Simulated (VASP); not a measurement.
# Na2S (Pnma) in VASP: electric field gradients with PBE

Aim: the electric field gradients of Na2S with PBE.

All numbers are computed with VASP 6.6.1; they aren't measurements. Logs are shortened: lines on timing, memory, paths and dates and some standing lists are left out, and cuts for length are marked.

## (1) The cell of the first run

It takes space group Pnma (No. 62, orthorhombic). The conventional cell has a = 7.064 Å, b = 4.293 Å, c = 8.311 Å, α = 90.00°, β = 90.00°, γ = 90.00°. Within 3.6 Å of Na (site symmetry m) lie 4 S at 2.72 to 2.79 Å and 8 Na at 3.21 to 3.48 Å. Na (site symmetry m) has 5 S at 2.85 to 3.24 Å and 10 Na at 3.26 to 3.79 Å within 3.8 Å. Within 3.6 Å of S (site symmetry m) lie 9 Na at 2.72 to 3.24 Å.

## (2) Electric field gradients, PBE

The input, INCAR:

```
PREC = Accurate
ENCUT = 520
EDIFF = 1E-8
ISMEAR = -1
SIGMA = 0.02
LREAL = F
LASPH = T
NELM = 100
ALGO = Normal
ISIF = 2
LWAVE = F
LCHARG = F
GGA = PE
LEFG = T
NBANDS = 52
LUSENCCL = F
```

The input, KPOINTS:

```
regular mesh
0
Gamma
  4 7 4
```

The input, POSCAR:

```
Na2S
1.0
    7.0639744700      0.0000000000      0.0000000000
    0.0000000000      4.2926825200      0.0000000000
    0.0000000000      0.0000000000      8.3111071100
Na S
8 4
Direct
    0.6449810000      0.2500000000      0.0729390800
    0.9789736200      0.7500000000      0.1679627500
    0.4789736200      0.7500000000      0.3320372500
    0.8550190000      0.7500000000      0.5729390800
    0.0210263800      0.2500000000      0.8320372500
    0.3550190000      0.7500000000      0.9270609200
    0.1449810000      0.2500000000      0.4270609200
    0.5210263800      0.2500000000      0.6679627500
    0.2531072000      0.2500000000      0.1123358000
    0.7531072000      0.2500000000      0.3876642000
    0.2468928000      0.7500000000      0.6123358000
    0.7468928000      0.7500000000      0.8876642000
```

Potentials or basis: VASP PAW PBE potentials, release 64 (Na_pv, S).

Run with:

```bash
> cat potpaw_PBE.64/Na_pv/POTCAR potpaw_PBE.64/S/POTCAR > POTCAR
> mpirun -np 1 vasp_std > vasp.out
```

OUTCAR:

```text
PREC = Accurate
   ENCUT = 520
   EDIFF = 1E-8
   ISMEAR = -1
   LREAL = F
   LASPH = T
   NELM = 100
   ISIF = 2
   GGA = PE

 ion  position               nearest neighbor table
   1  0.645  0.250  0.073-  10 2.72  12 2.74  12 2.74   9 2.79
   2  0.979  0.750  0.168-
   3  0.479  0.750  0.332-
   4  0.855  0.750  0.573-  12 2.72  10 2.74  10 2.74  11 2.79
   5  0.021  0.250  0.832-
   6  0.355  0.750  0.927-  11 2.72   9 2.74   9 2.74  12 2.79
   7  0.145  0.250  0.427-   9 2.72  11 2.74  11 2.74  10 2.79
   8  0.521  0.250  0.668-
   9  0.253  0.250  0.112-   7 2.72   6 2.74   6 2.74   1 2.79
  10  0.753  0.250  0.388-   1 2.72   4 2.74   4 2.74   7 2.79
  11  0.247  0.750  0.612-   6 2.72   7 2.74   7 2.74   4 2.79
  12  0.747  0.750  0.888-   4 2.72   1 2.74   1 2.74   6 2.79

  LATTYP: Found a simple orthorhombic cell.
 ALAT       =     4.2926825200
 B/A-ratio  =     1.6455851177
 C/A-ratio  =     1.9361103625

  Lattice vectors:

 A1 = (   0.0000000000,  -4.2926825200,   0.0000000000)
 A2 = (   7.0639744700,   0.0000000000,   0.0000000000)
 A3 = (   0.0000000000,   0.0000000000,   8.3111071100)

Analysis of symmetry for initial positions (statically):
=====================================================================
 Subroutine PRICEL returns:
 Original cell was already a primitive cell.

 Routine SETGRP: Setting up the symmetry group for a
 simple orthorhombic supercell.

 Subroutine GETGRP returns: Found  8 space group operations
 (whereof  2 operations were pure point group operations)
 out of a pool of  8 trial point group operations.

The static configuration has the point symmetry S_2 .
 The point group associated with its full space group is D_2h.

Analysis of symmetry for dynamics (positions and initial velocities):
=====================================================================
 Subroutine PRICEL returns:
 Original cell was already a primitive cell.

 Routine SETGRP: Setting up the symmetry group for a
 simple orthorhombic supercell.

 Subroutine GETGRP returns: Found  8 space group operations
 (whereof  2 operations were pure point group operations)
[... 1511 lines left out ...]
 -----------------------------------------------------------------------------
  energy-cutoff  :      520.00
  volume of cell :      252.02
      direct lattice vectors                 reciprocal lattice vectors
     7.063974470  0.000000000  0.000000000     0.141563366  0.000000000  0.000000000
     0.000000000  4.292682520  0.000000000     0.000000000  0.232954568  0.000000000
     0.000000000  0.000000000  8.311107110     0.000000000  0.000000000  0.120320914

 POSITION                                       TOTAL-FORCE (eV/Angst)
 -----------------------------------------------------------------------------------
      4.55613      1.07317      0.60620         0.017023     -0.000000     -0.002448
      6.91544      3.21951      1.39596        -0.016247     -0.000000      0.012608
      3.38346      3.21951      2.75960        -0.016247     -0.000000     -0.012608
      6.03983      3.21951      4.76176        -0.017023     -0.000000     -0.002448
      0.14853      1.07317      6.91515         0.016247      0.000000     -0.012608
      2.50785      3.21951      7.70490        -0.017023     -0.000000      0.002448
      1.02414      1.07317      3.54935         0.017023      0.000000      0.002448
      3.68052      1.07317      5.55151         0.016247     -0.000000      0.012608
      1.78794      1.07317      0.93363        -0.009534     -0.000000      0.015909
      5.31993      1.07317      3.22192        -0.009534     -0.000000     -0.015909
      1.74404      3.21951      5.08919         0.009534     -0.000000      0.015909
      5.27603      3.21951      7.37747         0.009534      0.000000     -0.015909
 -----------------------------------------------------------------------------------
    total drift:                                0.000000      0.000000      0.000000

  FREE ENERGIE OF THE ION-ELECTRON SYSTEM (eV)
  ---------------------------------------------------
  free  energy   TOTEN  =       -39.4010347889 eV

  energy  without entropy=      -39.4010347889  energy(sigma->0) =      -39.40103479

 Electric field gradients (V/A^2)
---------------------------------------------------------------------
 ion       V_xx      V_yy      V_zz      V_xy      V_xz      V_yz
---------------------------------------------------------------------
   1       3.886     1.879    -5.765    -0.000     2.576     0.000
   2      -2.217    -2.085     4.302     0.000    -0.679     0.000
   3      -2.217    -2.085     4.302     0.000     0.679     0.000
   4       3.886     1.879    -5.765    -0.000    -2.576     0.000
   5      -2.217    -2.085     4.302    -0.000    -0.679    -0.000
   6       3.886     1.879    -5.765     0.000     2.576    -0.000
   7       3.886     1.879    -5.765    -0.000    -2.576     0.000
   8      -2.217    -2.085     4.302     0.000     0.679    -0.000
   9      -4.234    -0.392     4.626    -0.000     3.400     0.000
  10      -4.234    -0.392     4.626    -0.000    -3.400    -0.000
  11      -4.234    -0.392     4.626     0.000    -3.400     0.000
  12      -4.234    -0.392     4.626    -0.000     3.400    -0.000
---------------------------------------------------------------------

 Electric field gradients after diagonalization (V/A^2)
 (convention: |V_zz| > |V_xx| > |V_yy|)
----------------------------------------------------------------------
 ion       V_xx      V_yy      V_zz     asymmetry (V_yy - V_xx)/ V_zz
----------------------------------------------------------------------
   1       4.531     1.879    -6.410       0.414
   2      -2.287    -2.085     4.372       0.046
   3      -2.287    -2.085     4.372       0.046
   4       4.531     1.879    -6.410       0.414
   5      -2.287    -2.085     4.372       0.046
   6       4.531     1.879    -6.410       0.414
   7       4.531     1.879    -6.410       0.414
   8      -2.287    -2.085     4.372       0.046
   9      -5.388    -0.392     5.780       0.864
  10      -5.388    -0.392     5.780       0.864
  11      -5.388    -0.392     5.780       0.864
  12      -5.388    -0.392     5.780       0.864
----------------------------------------------------------------------

           NMR quadrupolar parameters

 Cq : quadrupolar parameter    Cq=e*Q*V_zz/h
 eta: asymmetry parameters     (V_yy - V_xx)/ V_zz
 Q  : nuclear electric quadrupole moment in mb (millibarn)
----------------------------------------------------------------------
 ion       Cq(MHz)       eta       Q (mb)
----------------------------------------------------------------------
   1      -0.015       0.414       1.000
   2       0.011       0.046       1.000
   3       0.011       0.046       1.000
   4      -0.015       0.414       1.000
   5       0.011       0.046       1.000
   6      -0.015       0.414       1.000
   7      -0.015       0.414       1.000
   8       0.011       0.046       1.000
   9       0.014       0.864       1.000
  10       0.014       0.864       1.000
  11       0.014       0.864       1.000
  12       0.014       0.864       1.000
----------------------------------------------------------------------
```

OSZICAR:

```text
N       E                     dE             d eps       ncg     rms          rms(c)
DAV:   1     0.870250330494E+03    0.87025E+03   -0.39507E+04  3744   0.170E+03
DAV:   2     0.770279873933E+02   -0.79322E+03   -0.76175E+03  3752   0.469E+02
DAV:   3    -0.352352603107E+02   -0.11226E+03   -0.10911E+03  4556   0.176E+02
[... 11 lines left out ...]
DAV:  15    -0.394010348444E+02   -0.23849E-06   -0.63336E-07  4472   0.374E-03    0.197E-03
DAV:  16    -0.394010347724E+02    0.71921E-07   -0.19306E-07  4124   0.221E-03    0.496E-04
DAV:  17    -0.394010347567E+02    0.15732E-07   -0.14635E-08  3304   0.665E-04    0.109E-03
DAV:  18    -0.394010347839E+02   -0.27160E-07   -0.57623E-09  2284   0.337E-04    0.414E-04
DAV:  19    -0.394010347889E+02   -0.49872E-08   -0.18606E-09  2196   0.246E-04
   1 F= -.39401035E+02 E0= -.39401035E+02  d E =-.252962E-12
```

Run time: 3 min. Hardware: 1 × NVIDIA H100 80GB with 1 thread of AMD EPYC 7R13 (Zen 3), shared host; peak memory 1.6 GiB.

What came out:

| Item | Value |
| --- | --- |
| Free energy | -39.4010 eV |
| Pressure | 1.1 GPa |
| Largest force | 0.021 eV/Å |
| Band gap on the k mesh | 2.26 eV, direct |

Forces in eV/Å, atoms in the order of the input:
```
Na   0.017  0.000 -0.002
Na  -0.016  0.000  0.013
Na  -0.016  0.000 -0.013
Na  -0.017  0.000 -0.002
Na   0.016  0.000 -0.013
Na  -0.017  0.000  0.002
Na   0.017  0.000  0.002
Na   0.016  0.000  0.013
S   -0.010  0.000  0.016
S   -0.010  0.000 -0.016
S    0.010  0.000  0.016
S    0.010  0.000 -0.016
```

Stress tensor (GPa, compression positive):
```
1.22 0.00 0.00
0.00 1.03 0.00
0.00 0.00 1.18
```

Electric field gradients, principal values (V/Å²):
```tsv
atom	least	middle	greatest (by size)
1 Na	1.879	4.531	-6.410
2 Na	-2.085	-2.287	4.372
3 Na	-2.085	-2.287	4.372
4 Na	1.879	4.531	-6.410
5 Na	-2.085	-2.287	4.372
6 Na	1.879	4.531	-6.410
7 Na	1.879	4.531	-6.410
8 Na	-2.085	-2.287	4.372
9 S	-0.392	-5.388	5.780
10 S	-0.392	-5.388	5.780
11 S	-0.392	-5.388	5.780
12 S	-0.392	-5.388	5.780
```

Caveat: without QUAD_EFG the Cq values of the log hold for a quadrupole moment of 1 mb, not for the nuclei. A k mesh can miss the band edges.
